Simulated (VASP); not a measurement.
Set up this calculation in VASP 6.6.1, as the native input.

* Task: relaxation of shape and atoms at fixed volume
* Functional: PBE
* Potentials or basis: VASP PAW PBE potentials, release 64 (B, Ru_pv, Pd)
* Cutoff: 500 eV
* k mesh: 12 × 12 × 4
* Occupations: gaussian, width 0.1 eV
* Spin: no spin polarisation
* Dipole correction: no
* Further INCAR settings: ALGO = Normal; EDIFF = 1e-07; IBRION = 2; EDIFFG = -0.01; NSW = 50; ISIF = 4

The structure of B4PdRu2 lies in POSCAR:

```
B4PdRu2
1.0
    2.9517830785      0.0000000000      0.0000000000
   -1.4758915393      2.5563191325      0.0000000000
    0.0000000000      0.0000000000      9.7920712656
B Ru Pd
4 2 1
Direct
    0.3333333333      0.6666666667      0.5416642487
    0.6666666667      0.3333333333      0.6095041705
    0.6666666667      0.3333333333      0.1539739518
    0.3333333333      0.6666666667      0.2338326347
    0.6666666667      0.3333333333      0.3831920559
    0.3333333333      0.6666666667      0.0174102167
    0.0000000000      0.0000000000      0.7634227218
```

The input as run:

INCAR

```
SYSTEM = B4PdRu2
ALGO     = Normal         ! electronic algorithm
EDIFF    = 1E-7           ! SCF threshold, eV
EDIFFG   = -0.01          ! ionic threshold
ENCUT    = 500            ! plane-wave cutoff, eV
GGA      = PE             ! functional
GGA_COMPAT= .False.      
IBRION   = 2              ! ionic algorithm
ISIF     = 4              ! what is computed and relaxed
ISMEAR   = 0              ! smearing method
LASPH    = .True.         ! aspherical terms in the spheres
LCHARG   = .False.        ! write CHGCAR
LREAL    = .False.        ! projectors in reciprocal space
LWAVE    = .False.        ! write WAVECAR
NELM     = 120            ! most SCF steps
NELMIN   = 4            
NSW      = 50             ! ionic steps
PREC     = Accurate       ! precision mode
SIGMA    = 0.1            ! smearing width, eV
```

KPOINTS

```
k-points
0
Gamma
  12 12 4
  0 0 0
```

Potentials or basis: VASP PAW PBE potentials, release 64 (B, Ru_pv, Pd).

Command:

```bash
$ cat potpaw_PBE.64/B/POTCAR potpaw_PBE.64/Ru_pv/POTCAR potpaw_PBE.64/Pd/POTCAR > POTCAR
$ mpirun -np 1 vasp_std > vasp.out
```

Results of the run:

| Property | Result |
| --- | --- |
| Energy gained by relaxing | 1.0 meV/atom |
| Ionic steps | 12 |
| Pressure after relaxing | -11.5 GPa |
| Largest force after relaxing | 0.004 eV/Å |
| Band gap on the k mesh | zero (bands 25 and 26 overlap by 1.69 eV) |

It took 25 min on 1 thread of Oxide Virtual Turin-like Processor, on a shared host, peak memory 0.26 GiB.
